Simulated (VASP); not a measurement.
Write the native input for VASP 6.6.1 that does the following.

| Quantity | Value |
| --- | --- |
| Task | single point |
| Functional | PBE |
| Potentials or basis | VASP PAW PBE potentials, release 64 (Ga_d, N) |
| Cutoff | 520 eV |
| k mesh | 10 × 10 × 2 |
| Occupations | gaussian, width 0.05 eV |
| Spin | no spin polarisation |
| Dipole correction | no |
| Further INCAR settings | ALGO = Normal; EDIFF = 1e-06; NBANDS = 66 |

The structure of GaN lies in POSCAR:

```
GaN
1.0
    2.2535006075     -2.2535006075      0.0000000000
    2.2535006075      0.0000000000     -2.2535006075
   12.7696865425      7.1361603738      7.1361603738
Ga N
6 6
Direct
    0.6146131933      0.6146131933      0.0624666667
   -0.7464701400     -0.7464701400      0.8958000000
    0.1423965267      0.1423965267      0.2291333333
    0.1979631933      0.1979631933      0.5624666667
   -0.3298201400     -0.3298201400      0.3958000000
   -0.2742534733     -0.2742534733      0.7291333333
    0.3021256933      0.3021256933      0.4374666667
    0.7743423600      0.7743423600      0.2708000000
   -0.1700909733     -0.1700909733      0.6041333333
   -0.1145243067     -0.1145243067      0.9374666667
   -0.6423076400     -0.6423076400      0.7708000000
    0.2465590267      0.2465590267      0.1041333333
```

These files were run (other wordings do the same):

INCAR

```
PREC = Accurate
ENCUT = 520
EDIFF = 1E-6
ISMEAR = 0
SIGMA = 0.05
LREAL = False
LASPH = True
NELM = 80
ALGO = Normal
ISIF = 2
LWAVE = False
LCHARG = True
GGA = PE
LELF = True
LVHAR = True
NBANDS = 66
```

KPOINTS

```
Automatic mesh
0
Gamma
  10 10 2
```

Potentials or basis: VASP PAW PBE potentials, release 64 (Ga_d, N).

Run with:

```bash
$ cat potpaw_PBE.64/Ga_d/POTCAR potpaw_PBE.64/N/POTCAR > POTCAR
$ mpirun -np 1 vasp_std > vasp.out
```

It gave:

```
Pressure               : 4.2 GPa
Largest force          : 1.388 eV/Å
Band gap on the k mesh : 1.47 eV
```

Caveat: the cell stands under pressure; forces of over 1 eV/Å act on the atoms, so gaps and moduli don't describe the material at rest.

It took 16 min on 1 thread of Intel Xeon 8259CL, on a shared host, peak memory 0.5 GiB.
